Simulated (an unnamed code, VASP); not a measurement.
# MoS2 in VASP and in the unnamed code

The input INCAR:

```
SYSTEM = MoS2
ALGO = Normal ; EDIFF = 1E-6
ENCUT = 520 ; GGA = PS
ISIF = 2 ; ISMEAR = 1
LASPH = .TRUE. ; LCHARG = .TRUE.
LELF = .TRUE. ; LREAL = .FALSE.
LVHAR = .TRUE. ; LWAVE = .FALSE.
NBANDS = 35 ; NELM = 60
PREC = Accurate ; SIGMA = 0.178
```

Contents of KPOINTS:

```
k-points
0
G
  12 12 2
  0 0 0
```

File POSCAR:

```
MoS2
1.0
    3.0160000000      0.0000000000      0.0000000000
   -1.5080000000      2.6119326178      0.0000000000
    0.0000000000      0.0000000000     12.8217000000
Mo S
2 4
Direct
    0.3333333333      0.6666666667      0.2500000000
    0.6666666667      0.3333333333      0.7500000000
    0.3333333333      0.6666666667      0.6259932117
    0.6666666667      0.3333333333      0.1259932117
    0.3333333333      0.6666666667      0.8740067883
    0.6666666667      0.3333333333      0.3740067883
```

Input for the unnamed code:

```yaml
crystal:
  lattice:
    - [3.016, 0.0, 0.0]
    - [-1.508, 2.6119326178, 0.0]
    - [0.0, 0.0, 12.8217]
  atoms:
    - { symbol: Mo, position: [0.3333333333, 0.6666666667, 0.25] }
    - { symbol: Mo, position: [0.6666666667, 0.3333333333, 0.75] }
    - { symbol: S, position: [0.3333333333, 0.6666666667, 0.6259932117] }
    - { symbol: S, position: [0.6666666667, 0.3333333333, 0.1259932117] }
    - { symbol: S, position: [0.3333333333, 0.6666666667, 0.8740067883] }
    - { symbol: S, position: [0.6666666667, 0.3333333333, 0.3740067883] }
basis:
  ecutwfc: 420
kpoints:
  mp_grid: { grid: [12, 12, 2] }
hamiltonian:
  xc: pbesol
scf:
  occupations: { method: cold, width: 0.2 }
output:
  forces: true
  stress: true
  eigenvalues: true
```

Alike in both runs: task single point; functional PBEsol; k mesh 12 × 12 × 2; no spin polarisation.

|  | VASP | unnamed code |
| --- | --- | --- |
| version | VASP 6.6.1 | unnamed code |
| potentials or method | VASP PAW PBE potentials, release 64 (Mo_sv, S) | scalar-relativistic, plane waves, PAW |
| plane-wave cutoff (eV) | 520 | 420 |
| occupations | methfessel-paxton of order 1, width 0.178 eV | cold, width 0.2 eV |
| valence electrons in the cell | 52 | 52 |

The unnamed code gave:

- gap on the k mesh at the Fermi level (eV): 1.23
- least direct gap on the mesh (eV): 2.16
- pressure (GPa): 10.3
- traceless stress, the component that is largest in VASP (GPa): -7.17
- rms of the force components (eV/Å): 0.148

Task: Estimate VASP's values.

Result: gap on the k mesh at the Fermi level (eV): 1.24; least direct gap on the mesh (eV): 2.17; pressure (GPa): 10.2; traceless stress, the component that is largest in VASP (GPa): -7.29; rms of the force components (eV/Å): 0.145.

VASP's potentials were made for PBE, not for PBEsol. Atom by atom the forces differ by 0.002 eV/Å (rms over components).

How long it took:

|  | VASP | unnamed code |
| --- | --- | --- |
| wall time | not given | 2.9 s |
| run on | 1 core | 2 threads |
| processor | AMD EPYC 9R14 (Zen 4) | AMD EPYC 7R43 (Zen 3) |
| launch command | `mpirun -np 1 vasp_std > vasp.out` | `dft run input.yaml --threads 2 --pin off --max-ram 4096MiB --backend cpu --events-out ev --progress --plain --runs-dir out` |

Each run was timed once on a shared host, so it is rough. A run may also have computed things that aren't shown. The unnamed code was a development build. These times show the scale of the cost.
